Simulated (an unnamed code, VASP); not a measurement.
# Ir: VASP beside the unnamed code

The input INCAR:

```
PREC = Accurate ; ENCUT = 560
EDIFF = 1E-6 ; ISMEAR = -1
SIGMA = 0.1 ; LREAL = False
LASPH = True ; NELM = 120
ALGO = Normal ; ISIF = 2
LWAVE = False ; LCHARG = True
LELF = True ; LVHAR = True
NBANDS = 14 ; GGA_COMPAT = False
```

The input KPOINTS:

```
regular mesh
0
Gamma
  23 23 23
```

Contents of POSCAR:

```
Ir
1.0
    0.0000000000      1.9556236705      1.9556236705
    1.9556236705      0.0000000000      1.9556236705
    1.9556236705      1.9556236705      0.0000000000
Ir
1
Direct
    0.0000000000      0.0000000000      0.0000000000
```

Input for the unnamed code:

```yaml
crystal:
  lattice:
    - [0.0, 1.9556236705, 1.9556236705]
    - [1.9556236705, 0.0, 1.9556236705]
    - [1.9556236705, 1.9556236705, 0.0]
  atoms:
    - { symbol: Ir, position: [0.0, 0.0, 0.0] }
hamiltonian:
  xc: lda
  pseudopotentials:
    kind: paw
    paw:
      Ir: "pseudopotentials/Ir.paw"
basis:
  ecutwfc: 420
  fft_grid_basis: typed
kpoints:
  mp_grid: { grid: [23, 23, 23], shift: [0, 0, 0] }
magnetization:
  spin_polarized: false
scf:
  occupations: { method: fermi_dirac, width: 0.1 }
output:
  stress: true
```

Alike in both runs: task single point; functional LDA; k mesh 23 × 23 × 23; occupations fermi-dirac, width 0.1 eV; no spin polarisation.

|  | VASP | unnamed code |
| --- | --- | --- |
| version | VASP 6.6.1 | unnamed code |
| potentials or method | VASP PAW LDA potentials, release 64 (Ir_sv_GW) | plane waves (420 eV) with PAW, scalar-relativistic |
| plane-wave cutoff (eV) | 560 | 420 |
| valence electrons in the cell | 17 | 17 |

The unnamed code gave:

```
pressure (GPa) : -25.7
```

What did VASP give for the same quantities?

Pressure (GPa): -26.2.

The unnamed code warns that its potentials were made for another functional, while VASP's fit it. LDA's correlation is that of Perdew and Zunger in VASP and of Perdew and Wang (1992) in the unnamed code.

Neither program's run includes spin-orbit coupling.
